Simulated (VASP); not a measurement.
# Ta5Si (P-3m1) in VASP: a series of runs

The runs below take Ta5Si through single point, relaxation of cell and atoms, with PBE.

Everything below comes from runs of VASP 6.6.1. Logs are shortened: lines on timing, memory, paths and dates and some standing lists are left out, and cuts for length are marked.

## 1. The cell of the first run

Symmetry: P-3m1, No. 164, trigonal system. The conventional cell has a = 4.635 Å, b = 4.635 Å, c = 5.591 Å, α = 90.00°, β = 90.00°, γ = 120.00°. Within 3.7 Å of Ta (site symmetry -3m) lie 2 Si at 2.80 Å and 12 Ta at 2.85 to 3.24 Å. Ta (site symmetry 3m) has 11 Ta at 2.79 to 3.32 Å and 3 Si at 3.23 Å within 3.7 Å. Ta (site symmetry 3m) has 11 Ta at 2.79 to 3.31 Å and 3 Si at 2.85 Å within 3.7 Å. Si (site symmetry -3m) has 14 Ta at 2.80 to 3.23 Å within 3.7 Å.

## 2. Single point, PBE

INCAR

```
PREC     = Accurate       # precision mode
ENCUT    = 520            # plane-wave cutoff, eV
EDIFF    = 1E-7           # SCF threshold, eV
ISMEAR   = 0              # smearing method
SIGMA    = 0.2            # smearing width, eV
LREAL    = F              # projectors in reciprocal space
LASPH    = T              # aspherical terms in the spheres
NELM     = 60             # most SCF steps
ALGO     = Normal         # electronic algorithm
ISIF     = 2              # what is computed and relaxed
LWAVE    = F              # write WAVECAR
LCHARG   = F              # write CHGCAR
GGA      = PE             # functional
NBANDS   = 38             # bands
```

KPOINTS

```
Automatic mesh
0
Gamma
  4 4 3
```

POSCAR

```
Ta5Si
1.0
    4.6350589440      0.0000000000      0.0000000000
   -2.3175294720      4.0140787936      0.0000000000
    0.0000000000      0.0000000000      5.5908367116
Ta Si
5 1
Direct
    0.0000000000      0.0000000000      0.5000000000
    0.6666666667      0.3333333333      0.6759136635
    0.6666666667      0.3333333333      0.1742283665
    0.3333333333      0.6666666667      0.3240863365
    0.3333333333      0.6666666667      0.8257716335
    0.0000000000      0.0000000000      0.0000000000
```

Potentials or basis: VASP PAW PBE potentials, release 64 (Ta_pv, Si).

Launch:

```bash
> cat potpaw_PBE.64/Ta_pv/POTCAR potpaw_PBE.64/Si/POTCAR > POTCAR
> mpirun -np 1 vasp_std > vasp.out
```

OUTCAR:

```text
PREC = Accurate
   ENCUT = 520
   EDIFF = 1E-7
   ISMEAR = 0
   LREAL = F
   LASPH = T
   NELM = 60
   ISIF = 2
   GGA = PE

 ion  position               nearest neighbor table
   1  0.000  0.000  0.500-   6 2.80   6 2.80   2 2.85   4 2.85   2 2.85   4 2.85   2 2.85   4 2.85
                             3 3.24   5 3.24   3 3.24   5 3.24   5 3.24   3 3.24
   2  0.667  0.333  0.676-   3 2.79   5 2.80   5 2.80   5 2.80   3 2.80   1 2.85   1 2.85   1 2.85
                             6 3.23   6 3.23   6 3.23   4 3.32   4 3.32   4 3.32
   3  0.667  0.333  0.174-   2 2.79   4 2.80   4 2.80   4 2.80   2 2.80   6 2.85   6 2.85   6 2.85
                             1 3.24   1 3.24   1 3.24   5 3.31   5 3.31   5 3.31
   4  0.333  0.667  0.324-   5 2.79   3 2.80   3 2.80   3 2.80   5 2.80   1 2.85   1 2.85   1 2.85
                             6 3.23   6 3.23   6 3.23   2 3.32   2 3.32   2 3.32
   5  0.333  0.667  0.826-   4 2.79   2 2.80   2 2.80   2 2.80   4 2.80   6 2.85   6 2.85   6 2.85
                             1 3.24   1 3.24   1 3.24   3 3.31   3 3.31   3 3.31
   6  0.000  0.000  0.000-   1 2.80   1 2.80   5 2.85   3 2.85   3 2.85   5 2.85   3 2.85   5 2.85
                             2 3.23   4 3.23   4 3.23   2 3.23   2 3.23   4 3.23

  LATTYP: Found a hexagonal cell.
 ALAT       =     4.6350589440
 C/A-ratio  =     1.2062061732

  Lattice vectors:

 A1 = (   4.6350589440,   0.0000000000,   0.0000000000)
 A2 = (  -2.3175294720,   4.0140787936,   0.0000000000)
 A3 = (   0.0000000000,   0.0000000000,   5.5908367116)

Analysis of symmetry for initial positions (statically):
=====================================================================
 Subroutine PRICEL returns:
 Original cell was already a primitive cell.

 Routine SETGRP: Setting up the symmetry group for a
 hexagonal supercell.

 Subroutine GETGRP returns: Found 12 space group operations
 (whereof 12 operations were pure point group operations)
 out of a pool of 24 trial point group operations.

The static configuration has the point symmetry D_3d.

Analysis of symmetry for dynamics (positions and initial velocities):
=====================================================================
 Subroutine PRICEL returns:
 Original cell was already a primitive cell.

 Routine SETGRP: Setting up the symmetry group for a
 hexagonal supercell.

 Subroutine GETGRP returns: Found 12 space group operations
 (whereof 12 operations were pure point group operations)
 out of a pool of 24 trial point group operations.

The dynamic configuration has the point symmetry D_3d.

 Subroutine INISYM returns: Found 12 space group operations
 (whereof 12 operations are pure point group operations),
[... 94 lines left out ...]
   ISIF   =      2    stress and relaxation
   ISYM   =      2    0-nonsym 1-usesym 2-fastsym
   POTIM  = 0.5000    time-step for ionic-motion
   TEBEG  =    0.0;   TEEND  =   0.0 temperature during run
   PSTRESS=    0.0 pullay stress
   NELECT =      59.0000    total number of electrons
   NUPDOWN=      -1.0000    fix difference up-down
   EMIN   =  10.00;   EMAX   =-10.00  energy-range for DOS
   EFERMI =   0.00;   METHOD = LEGACY
   ISMEAR =     0;   SIGMA  =   0.20  broadening in eV -4-tet -1-fermi 0-gaus
   EFERMI_NEDOS =   21; number of points for ismear=-14 and -15
   IALGO  =     38    algorithm
   IMIX   =      4    mixing-type and parameters
     AMIX     =   0.40;   BMIX     =  1.00
     AMIX_MAG =   1.60;   BMIX_MAG =  1.00
  volume/ion in A,a.u.               =      17.34       116.99
  Fermi-wavevector in a.u.,A,eV,Ry     =   1.355146  2.560855 24.986031  1.836421
  Thomas-Fermi vector in A             =   2.482258
   LORBIT       =      0    0 simple, 1 ext, 2 COOP (PROOUT), +10 PAW based schemes
   GGA     = PE    functional components
   LHFCALC =     F    Hartree Fock is set to
   AEXX    =    0.0000 exact exchange contribution
   IVDW    =     0    specifies the selected vdW correction
   LEPSILON=     F    determine dielectric tensor
   LRPA    =     F    only Hartree local field effects (RPA)
 non-spin polarized calculation
 Gauss-broadening in eV      SIGMA  =   0.20
  energy-cutoff  :      520.00
  volume of cell :      104.02
 maximum number of plane-waves:      2831
 NGX is ok and might be reduce to    36

 number of electron      59.0000007 magnetization

 Free energy of the ion-electron system (eV)
  ---------------------------------------------------
  ext. energy  EPLUGINS =         0.00000000
  ---------------------------------------------------
  free energy    TOTEN  =       -65.00850504 eV

  energy without entropy =      -64.92283207  energy(sigma->0) =      -64.96566856

 E-fermi :   6.2772     XC(G=0): -12.4324

 val. band max:        6.2569313137   @ k =   0.5000   0.0000   0.0000
 cond. band min:       6.3273101245   @ k =   0.2500   0.0000   0.3333
 fundamental gap:      0.0703788108
 Fermi energy:         6.2772235472

 k-point     1 :       0.0000    0.0000    0.0000
  band No.  band energies     occupation
      1     -27.9399      2.00000
      2     -27.8653      2.00000
      3     -27.8420      2.00000
      4     -27.8420      2.00000
      5     -27.8029      2.00000
      6     -27.8029      2.00000
[... 358 lines left out ...]
     37       9.4356      0.00000
     38       9.9545      0.00000

------------------------ aborting loop because EDIFF is reached ----------------------------------------

  FORCE on cell =-STRESS in cart. coord.  units (eV):
  Direction    XX          YY          ZZ          XY          YZ          ZX
  --------------------------------------------------------------------------------------
  -------------------------------------------------------------------------------------
  Total        0.3356601      0.3356601      0.2537883      0.0000000     -0.0000000      0.0000000
  in kB        5.1700207      5.1700207      3.9089864      0.0000000     -0.0000000      0.0000000
  external PRESSURE =       4.7496759 kB  Pullay stress =       0.0000000 kB

 VOLUME and BASIS-vectors are now :
 -----------------------------------------------------------------------------
  energy-cutoff  :      520.00
  volume of cell :      104.02
      direct lattice vectors                 reciprocal lattice vectors
     4.635058944  0.000000000  0.000000000     0.215746987  0.124561581  0.000000000
    -2.317529472  4.014078794  0.000000000     0.000000000  0.249123162  0.000000000
     0.000000000  0.000000000  5.590836712     0.000000000  0.000000000  0.178864104

 POSITION                                       TOTAL-FORCE (eV/Angst)
 -----------------------------------------------------------------------------------
      0.00000      0.00000      2.79542         0.000000      0.000000      0.000000
      2.31753      1.33803      3.77892         0.000000     -0.000000     -0.007266
      2.31753      1.33803      0.97408         0.000000      0.000000      0.060735
     -0.00000      2.67605      1.81191        -0.000000      0.000000      0.007266
     -0.00000      2.67605      4.61675        -0.000000     -0.000000     -0.060735
      0.00000      0.00000      0.00000         0.000000      0.000000      0.000000
 -----------------------------------------------------------------------------------
    total drift:                                0.000000     -0.000000     -0.000000

  FREE ENERGIE OF THE ION-ELECTRON SYSTEM (eV)
  ---------------------------------------------------
  free  energy   TOTEN  =       -65.0085050394 eV

  energy  without entropy=      -64.9228320749  energy(sigma->0) =      -64.96566856
```

It took 20 s on 1 thread of Intel Xeon 6975P-C (Granite Rapids), shared host; peak memory 0.22 GiB.

Results:

```yaml
Free_energy: -65.0085 eV
Pressure: 0.5 GPa
Largest_force: 0.061 eV/Å
Band_gap_on_the_k_mesh: zero (an odd number of electrons rules out a gap without spin polarisation)
```

Forces on the atoms (eV/Å):
```
Ta   0.000  0.000  0.000
Ta   0.000  0.000 -0.007
Ta   0.000  0.000  0.061
Ta   0.000  0.000  0.007
Ta   0.000  0.000 -0.061
Si   0.000  0.000  0.000
```

Caveat: the k points lie up to 0.39 Å⁻¹ apart, too coarse for converged energies and pressures of a metal; spin-orbit coupling is left out, which moves the levels of the heavy elements.

## 3. Relaxation of cell and atoms, PBE

This run uses another cell than the first one, of 16.22 Å³/atom.

INCAR

```
SYSTEM = Ta5Si
  PREC = Accurate
  ENCUT = 600
  EDIFF = 1E-6
  ISMEAR = 0
  SIGMA = 0.2
  LREAL = .FALSE.
  LASPH = .TRUE.
  NELM = 60
  ALGO = Normal
  ISIF = 3
  LWAVE = .FALSE.
  LCHARG = .FALSE.
  GGA = PE
  IBRION = 2
  NSW = 36
  EDIFFG = -0.08
```

KPOINTS

```
Automatic mesh
0
G
  4 4 3
  0 0 0
```

POSCAR

```
Ta5Si
1.0
    4.5200000000      0.0000000000      0.0000000000
   -2.2600000000      3.9144348300      0.0000000000
    0.0000000000      0.0000000000      5.5000000000
Ta Si
5 1
Direct
    0.0000000000      0.0000000000      0.5000000000
    0.6666666700      0.3333333300      0.6667000000
    0.6666666700      0.3333333300      0.1667000000
    0.3333333300      0.6666666700      0.3333000000
    0.3333333300      0.6666666700      0.8333000000
    0.0000000000      0.0000000000      0.0000000000
```

Potentials or basis: VASP PAW PBE potentials, release 64 (Ta_pv, Si).

Launch:

```bash
> cat potpaw_PBE.64/Ta_pv/POTCAR potpaw_PBE.64/Si/POTCAR > POTCAR
> mpirun -np 1 vasp_std > vasp.out
```

It took 1.8 min on 1 thread of Intel Xeon 6975P-C (Granite Rapids), shared host; peak memory 0.26 GiB.

Results (log left out):

```
Free energy                           : -65.0089 eV
Relaxed volume                        : 17.43 Å³/atom
Relaxed cell                          : a = 4.648 Å, b = 4.648 Å, c = 5.591 Å, α = 90.00°, β = 90.00°, γ = 120.00°
Space group after relaxing (to 0.1 Å) : P-3m1 (No. 164)
Energy gained by relaxing             : 65.8 meV/atom
Ionic steps                           : 9
Pressure after relaxing               : -0.6 GPa
Largest force after relaxing          : 0.070 eV/Å
Band gap on the k mesh                : zero (an odd number of electrons rules out a gap without spin polarisation)
```

Forces in eV/Å, atoms in the order of the input:
```
Ta   0.000  0.000  0.000
Ta   0.000  0.000 -0.070
Ta   0.000  0.000  0.057
Ta   0.000  0.000  0.070
Ta   0.000  0.000 -0.057
Si   0.000  0.000  0.000
```

Stress tensor (GPa, compression positive):
```
-0.70  0.00  0.00
 0.00 -0.70  0.00
 0.00  0.00 -0.29
```

Step by step:
```
step  energy change (eV)  largest force (eV/Å)  pressure (GPa)  volume (Å³)
   1              0.0000                1.0906           15.85        97.31
   2              0.9788                0.4197          -21.90       121.69
   3             -0.3641                0.3822           -1.12       105.02
   4             -0.3650                0.4084           -0.45       104.65
   5             -0.3649                0.4197           -0.18       104.50
   6             -0.3844                0.2924            0.18       104.24
   7             -0.3889                0.2605            0.49       104.03
   8             -0.3944                0.0658           -0.76       104.70
   9             -0.3946                0.0700           -0.56       104.59
```

Final structure:
```yaml
crystal:
  lattice:
    - [4.64776, 0.00000, 0.00000]
    - [-2.32388, 4.02508, 0.00000]
    - [0.00000, 0.00000, 5.59062]
  atoms:
    - { symbol: Ta, position: [0.00000, 0.00000, 0.50000] }
    - { symbol: Ta, position: [0.66667, 0.33333, 0.67634] }
    - { symbol: Ta, position: [0.66667, 0.33333, 0.17467] }
    - { symbol: Ta, position: [0.33333, 0.66667, 0.32366] }
    - { symbol: Ta, position: [0.33333, 0.66667, 0.82533] }
    - { symbol: Si, position: [0.00000, 0.00000, 0.00000] }
```

Levels at points of the mesh, in eV from the Fermi level:
| k point | band 27 | band 28 | band 29 | band 30 | band 31 | band 32 | band 33 | band 34 |
| --- | --- | --- | --- | --- | --- | --- | --- | --- |
| (0.00, 0.00, 0.00) | -1.05 | -1.05 | -0.45 | -0.45 | 1.71 | 1.95 | 1.95 | 3.40 |
| (0.50, 0.00, 0.00) | -1.16 | -1.05 | -0.03 | 0.21 | 0.41 | 0.72 | 1.30 | 2.88 |

Caveat: the k points lie up to 0.39 Å⁻¹ apart in the final cell, too coarse for converged energies and pressures of a metal; spin-orbit coupling is left out, which moves the levels of the heavy elements; the relaxation stopped at a loose force limit of 0.08 eV/Å, so its end isn't a converged minimum.

The gap in the log of VASP goes by the Fermi energy; the results here count the filled bands.